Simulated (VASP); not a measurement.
# TiTe2 in VASP: single point with HSE06

Aim: the single point of TiTe2 with HSE06.

All numbers are computed with VASP 6.6.1; they aren't measurements. Logs are shortened: lines on timing, memory, paths and dates and some standing lists are left out, and cuts for length are marked.

## Step 1: The cell of the first run

The cell holds a slab with vacuum, 3 atoms: a = 3.767 Å, b = 3.767 Å, c = 31.574 Å, α = 90.00°, β = 90.00°, γ = 120.00°.

## Step 2: Single point, HSE06

File POSCAR:

```
TiTe2
1.0
    3.7673810846      0.0000000000      0.0000000000
   -1.8836905423      3.2626477250      0.0000000000
    0.0000000000      0.0000000000     31.5739865632
Ti Te
1 2
Direct
    0.3333333333      0.6666666667      0.2850447783
    0.6666666667      0.3333333333      0.3408505278
    0.6666666667      0.3333333333      0.2292390288
```

File INCAR.step1:

```
SYSTEM = TiTe2
ALGO = Normal
DIPOL = 0.5 0.5 0.285
EDIFF = 1E-5
ENCUT = 520
GGA = PE
IDIPOL = 3
ISIF = 2
ISMEAR = 0
LASPH = .TRUE.
LCHARG = .FALSE.
LDIPOL = .TRUE.
LREAL = .FALSE.
LWAVE = .TRUE.
NBANDS = 19
NELM = 80
PREC = Accurate
SIGMA = 0.01
```

File INCAR.step2:

```
SYSTEM = TiTe2
ALGO = Normal
DIPOL = 0.5 0.5 0.285
EDIFF = 1E-7
ENCUT = 520
GGA = PE
HFSCREEN = 0.2079
IDIPOL = 3
ISIF = 2
ISMEAR = 0
ISTART = 1
LASPH = .TRUE.
LCHARG = .FALSE.
LDIPOL = .TRUE.
LHFCALC = .TRUE.
LREAL = .FALSE.
LWAVE = .FALSE.
NBANDS = 19
NELM = 80
PREC = Accurate
PRECFOCK = Normal
SIGMA = 0.01
```

File KPOINTS:

```
k-points
0
G
  6 6 1
  0 0 0
```

Potentials or basis: VASP PAW PBE potentials, release 64 (Ti_sv, Te).

Command:

```console
$ cat potpaw_PBE.64/Ti_sv/POTCAR potpaw_PBE.64/Te/POTCAR > POTCAR
$ cp INCAR.step1 INCAR
$ mpirun -np 1 vasp_std > vasp.out
$ cp INCAR.step2 INCAR
$ mpirun -np 1 vasp_std > vasp.out
```

OUTCAR:

```text
SYSTEM = TiTe2
   EDIFF = 1E-7
   ENCUT = 520
   GGA = PE
   HFSCREEN = 0.2079
   ISIF = 2
   ISMEAR = 0
   ISTART = 1
   LASPH = .TRUE.
   LHFCALC = .TRUE.
   LREAL = .FALSE.
   NELM = 80
   PREC = Accurate
   PRECFOCK = Normal

 ion  position               nearest neighbor table
   1  0.333  0.667  0.285-   3 2.80   2 2.80   3 2.80   2 2.80   3 2.80   2 2.80
   2  0.667  0.333  0.341-   1 2.80   1 2.80   1 2.80   3 3.52
   3  0.667  0.333  0.229-   1 2.80   1 2.80   1 2.80   2 3.52

  LATTYP: Found a hexagonal cell.
 ALAT       =     3.7673810846
 C/A-ratio  =     8.3808847192

  Lattice vectors:

 A1 = (   3.7673810846,   0.0000000000,   0.0000000000)
 A2 = (  -1.8836905423,   3.2626477250,   0.0000000000)
 A3 = (   0.0000000000,   0.0000000000,  31.5739865632)

Analysis of symmetry for initial positions (statically):
=====================================================================
 Subroutine PRICEL returns:
 Original cell was already a primitive cell.

 Routine SETGRP: Setting up the symmetry group for a
 hexagonal supercell.

 Subroutine GETGRP returns: Found 12 space group operations
 (whereof  6 operations were pure point group operations)
 out of a pool of 24 trial point group operations.

The static configuration has the point symmetry C_3v.
 The point group associated with its full space group is D_3h.

Analysis of symmetry for dynamics (positions and initial velocities):
=====================================================================
 Subroutine PRICEL returns:
 Original cell was already a primitive cell.

 Routine SETGRP: Setting up the symmetry group for a
 hexagonal supercell.

 Subroutine GETGRP returns: Found 12 space group operations
 (whereof  6 operations were pure point group operations)
 out of a pool of 24 trial point group operations.

The dynamic configuration has the point symmetry C_3v.
 The point group associated with its full space group is D_3h.

 Subroutine INISYM returns: Found 12 space group operations
 (whereof  6 operations are pure point group operations),
 and found     1 'primitive' translations

----------------------------------------------------------------------------------------

                                     Primitive cell

  volume of cell :     388.0960

  direct lattice vectors                    reciprocal lattice vectors
     3.767381085  0.000000000  0.000000000     0.265436381  0.153249766  0.000000000
    -1.883690542  3.262647725  0.000000000     0.000000000  0.306499532  0.000000000
     0.000000000  0.000000000 31.573986563     0.000000000  0.000000000  0.031671642

  length of vectors
     3.767381085  3.767381085 31.573986563     0.306499532  0.306499532  0.031671642

  position of ions in fractional coordinates (direct lattice)
     0.333333333  0.666666667  0.285044778
     0.666666667  0.333333333  0.340850528
     0.666666667  0.333333333  0.229239029

  ion indices of the primitive-cell ions
   primitive index   ion index
                 1           1
                 2           2
                 3           3

----------------------------------------------------------------------------------------

 KPOINTS: k-points

Automatic generation of k-mesh.
 Grid dimensions read from file:
 generate k-points for:    6    6    1

 Generating k-lattice:

  Cartesian coordinates                     Fractional coordinates (reciprocal lattice)
     0.044239397  0.025541628  0.000000000     0.166666667 -0.000000000  0.000000000
     0.000000000  0.051083255  0.000000000     0.000000000  0.166666667  0.000000000
     0.000000000  0.000000000  0.031671642     0.000000000  0.000000000  1.000000000

  Length of vectors
     0.051083255  0.051083255  0.031671642

  Shift w.r.t. Gamma in fractional coordinates (k-lattice)
     0.000000000  0.000000000  0.000000000

 Subroutine IBZKPT returns following result:
 ===========================================

 Found      7 irreducible k-points:

 Following reciprocal coordinates:
            Coordinates               Weight
  0.000000  0.000000  0.000000      1.000000
  0.166667 -0.000000  0.000000      6.000000
  0.333333  0.000000  0.000000      6.000000
  0.500000 -0.000000  0.000000      3.000000
  0.166667  0.166667  0.000000      6.000000
  0.333333  0.166667  0.000000     12.000000
  0.333333  0.333333  0.000000      2.000000
   k-points           NKPTS =      7   k-points in BZ     NKDIM =     36   number of bands    NBANDS=     19
   number of dos      NEDOS =    301   number of ions     NIONS =      3
   total plane-waves  NPLWV = 188160
   dimension x,y,z NGX =    28 NGY =   28 NGZ =  240
   dimension x,y,z NGXF=    56 NGYF=   56 NGZF=  480
   ions per type =               1   2
   NGX,Y,Z   is equivalent  to a cutoff of  12.36, 12.36, 12.64 a.u.
   NGXF,Y,Z  is equivalent  to a cutoff of  24.71, 24.71, 25.27 a.u.
 SYSTEM =  TiTe2
   PREC   = accura    normal or accurate (medium, high low for compatibility)
   ISTART =      1    job   : 0-new  1-cont  2-samecut
   ICHARG =      0    charge: 1-file 2-atom 10-const
   ISPIN  =      1    spin polarized calculation?
   LNONCOLLINEAR =      F non collinear calculations
   LSORBIT =      F    spin-orbit coupling
   LASPH  =      T    aspherical Exc in radial PAW
   ENCUT  =  520.0 eV  38.22 Ry    6.18 a.u.   7.00  7.00 58.71*2*pi/ulx,y,z
   NELM   =     80;   NELMIN=  2; NELMDL=  0     # of ELM steps
   EDIFF  = 0.1E-06   stopping-criterion for ELM
   LREAL  =      F    real-space projection
   EDIFFG = 0.1E-05   stopping-criterion for IOM
   NSW    =      0    number of steps for IOM
   IBRION =     -1    ionic relax: 0-MD 1-quasi-New 2-CG
   NFREE  =      0    steps in history (QN), initial steepest desc. (CG)
   ISIF   =      2    stress and relaxation
   ISYM   =      3    0-nonsym 1-usesym 2-fastsym
   POTIM  = 0.5000    time-step for ionic-motion
   TEBEG  =    0.0;   TEEND  =   0.0 temperature during run
   PSTRESS=    0.0 pullay stress
   NELECT =      24.0000    total number of electrons
   NUPDOWN=      -1.0000    fix difference up-down
   EMIN   =  10.00;   EMAX   =-10.00  energy-range for DOS
   EFERMI =   0.00;   METHOD = LEGACY
   ISMEAR =     0;   SIGMA  =   0.01  broadening in eV -4-tet -1-fermi 0-gaus
   EFERMI_NEDOS =   21; number of points for ismear=-14 and -15
   IALGO  =     38    algorithm
   IMIX   =      1    mixing-type and parameters
     AMIX     =   0.40;   BMIX     =  1.00
     AMIX_MAG =   1.60;   BMIX_MAG =  1.00
  volume/ion in A,a.u.               =     129.37       873.00
  Fermi-wavevector in a.u.,A,eV,Ry     =   0.647389  1.223388  5.702377  0.419113
  Thomas-Fermi vector in A             =   1.715681
   LORBIT       =      0    0 simple, 1 ext, 2 COOP (PROOUT), +10 PAW based schemes
   GGA     = PE    functional components
   LHFCALC =     T    Hartree Fock is set to
   PRECFOCK=normal    Normal, Fast or Accurate (Low or Medium for compatibility)
   ENCUT4O =  -1.0   cutoff for four orbital integrals eV
   NKREDX  =     1    reduce k-point grid by
   NKREDY  =     1    reduce k-point grid by
   NKREDZ  =     1    reduce k-point grid by
   AEXX    =    0.2500 exact exchange contribution
   HFSCREEN=    0.2079 screening length (either q_TF or 0.3 A-1)
   HFSCREENC=   0.2079 screening length for correlation (either q_TF or 0.3 A-1)
   ENCUTFOCK=  -1.0 apply spherical cutoff to Coloumb kernel
   IVDW    =     0    specifies the selected vdW correction
   LEPSILON=     F    determine dielectric tensor
   LRPA    =     F    only Hartree local field effects (RPA)
 non-spin polarized calculation
 Gauss-broadening in eV      SIGMA  =   0.01
  energy-cutoff  :      520.00
  volume of cell :      388.10
 maximum number of plane-waves:     10495
 NGX is ok and might be reduce to    28
  NGX = 24; NGY = 24; NGZ =192

 dipolmoment           0.000000      0.000000     -0.000000 electrons x Angstroem

 number of electron      24.0000001 magnetization

 dipolmoment           0.000000      0.000000      0.000021 electrons x Angstroem

 Free energy of the ion-electron system (eV)
  ---------------------------------------------------
  ext. energy  EPLUGINS =         0.00000000
  ---------------------------------------------------
  free energy    TOTEN  =       -19.61671621 eV

  energy without entropy =      -19.61671621  energy(sigma->0) =      -19.61671621

 E-fermi :  -3.2750     XC(G=0):  -2.0221

 val. band max:       -3.5043143678   @ k =   0.0000   0.0000   0.0000
 cond. band min:      -2.4334949977   @ k =   0.5000  -0.0000   0.0000
 fundamental gap:      1.0708193701
 Fermi energy:        -3.2750379966

 k-point     1 :       0.0000    0.0000    0.0000
  band No.  band energies     occupation
      1     -65.1889      2.00000
      2     -39.8423      2.00000
      3     -39.8423      2.00000
      4     -39.6710      2.00000
      5     -16.1402      2.00000
      6     -15.0689      2.00000
[... 11 lines left out ...]
     18       1.8034      0.00000
     19       2.2210      0.00000

 k-point     2 :       0.1667   -0.0000    0.0000
  band No.  band energies     occupation
      1     -65.1881      2.00000
      2     -39.8552      2.00000
      3     -39.8458      2.00000
      4     -39.6687      2.00000
      5     -15.8335      2.00000
      6     -14.8330      2.00000
[... 11 lines left out ...]
     18       2.3272      0.00000
     19       2.6232      0.00000

 k-point     3 :       0.3333    0.0000    0.0000
  band No.  band energies     occupation
      1     -65.1863      2.00000
      2     -39.8808      2.00000
      3     -39.8525      2.00000
      4     -39.6639      2.00000
      5     -15.0843      2.00000
      6     -14.2647      2.00000
[... 11 lines left out ...]
     18       2.5524      0.00000
     19       3.3617      0.00000

 k-point     4 :       0.5000   -0.0000    0.0000
  band No.  band energies     occupation
      1     -65.1854      2.00000
      2     -39.8936      2.00000
      3     -39.8558      2.00000
      4     -39.6614      2.00000
      5     -14.5937      2.00000
      6     -13.9047      2.00000
[... 11 lines left out ...]
     18       1.4697      0.00000
     19       3.3843      0.00000

 k-point     5 :       0.1667    0.1667    0.0000
  band No.  band energies     occupation
      1     -65.1867      2.00000
      2     -39.8723      2.00000
      3     -39.8530      2.00000
      4     -39.6652      2.00000
      5     -15.2982      2.00000
      6     -14.4240      2.00000
[... 11 lines left out ...]
     18       2.9914      0.00000
     19       3.3580      0.00000

 k-point     6 :       0.3333    0.1667    0.0000
  band No.  band energies     occupation
      1     -65.1854      2.00000
      2     -39.8878      2.00000
      3     -39.8616      2.00000
      4     -39.6615      2.00000
      5     -14.6199      2.00000
      6     -13.9157      2.00000
[... 11 lines left out ...]
     18       2.1607      0.00000
     19       4.1241      0.00000

 k-point     7 :       0.3333    0.3333    0.0000
  band No.  band energies     occupation
      1     -65.1850      2.00000
      2     -39.8846      2.00000
      3     -39.8728      2.00000
      4     -39.6604      2.00000
      5     -14.3682      2.00000
      6     -13.7231      2.00000
[... 11 lines left out ...]
     18       2.1036      0.00000
     19       2.8256      0.00000

------------------------ aborting loop because EDIFF is reached ----------------------------------------

 vacuum level on the upper side and lower side of the slab       (xc-potential included)         0.002         0.001

  FORCE on cell =-STRESS in cart. coord.  units (eV):
  Direction    XX          YY          ZZ          XY          YZ          ZX
  --------------------------------------------------------------------------------------
  -------------------------------------------------------------------------------------
  Total       -0.5509198     -0.5509198     -0.8968053      0.0000000     -0.0000000      0.0000000
  in kB       -2.2743632     -2.2743632     -3.7022828      0.0000000     -0.0000000      0.0000000
  external PRESSURE =      -2.7503364 kB  Pullay stress =       0.0000000 kB

 VOLUME and BASIS-vectors are now :
 -----------------------------------------------------------------------------
  energy-cutoff  :      520.00
  volume of cell :      388.10
      direct lattice vectors                 reciprocal lattice vectors
     3.767381085  0.000000000  0.000000000     0.265436381  0.153249766  0.000000000
    -1.883690542  3.262647725  0.000000000     0.000000000  0.306499532  0.000000000
     0.000000000  0.000000000 31.573986563     0.000000000  0.000000000  0.031671642

 POSITION                                       TOTAL-FORCE (eV/Angst)
 -----------------------------------------------------------------------------------
     -0.00000      2.17510      9.00000        -0.000000      0.000000     -0.000000
      1.88369      1.08755     10.76201         0.000000      0.000000     -0.248077
      1.88369      1.08755      7.23799         0.000000      0.000000      0.248077
 -----------------------------------------------------------------------------------
    total drift:                                0.000001     -0.000000      0.000022

  FREE ENERGIE OF THE ION-ELECTRON SYSTEM (eV)
  ---------------------------------------------------
  free  energy   TOTEN  =       -19.6167162094 eV

  energy  without entropy=      -19.6167162094  energy(sigma->0) =      -19.61671621

 vacuum level on the upper side and lower side of the slab         2.446         2.446
```

It took 88 min on 1 thread of Intel Xeon Platinum 8259CL at 2.50GHz (Skylake/Cascade Lake), shared host; peak memory 0.68 GiB.

Results:

| Item | Value |
| --- | --- |
| Free energy | -19.6167 eV |
| Largest force | 0.248 eV/Å |
| Band gap on the k mesh | 1.07 eV, indirect (least direct gap 1.40 eV) |

Forces in eV/Å, atoms in the order of the input:
```
Ti   0.000  0.000  0.000
Te   0.000  0.000 -0.248
Te   0.000  0.000  0.248
```

Levels at points of the mesh, in eV from the valence-band top:
```tsv
k point	band 10	band 11	band 12	band 13	band 14	band 15
(0.00, 0.00, 0.00)	-0.61	0.00	0.00	2.12	3.56	3.56
(0.50, 0.00, 0.00)	-1.38	-0.57	-0.32	1.07	2.76	3.27
```

Caveat: the PAW data sets were made with another functional, which shifts forces and pressure a little; spin-orbit coupling is left out, which moves the levels of the heavy elements.
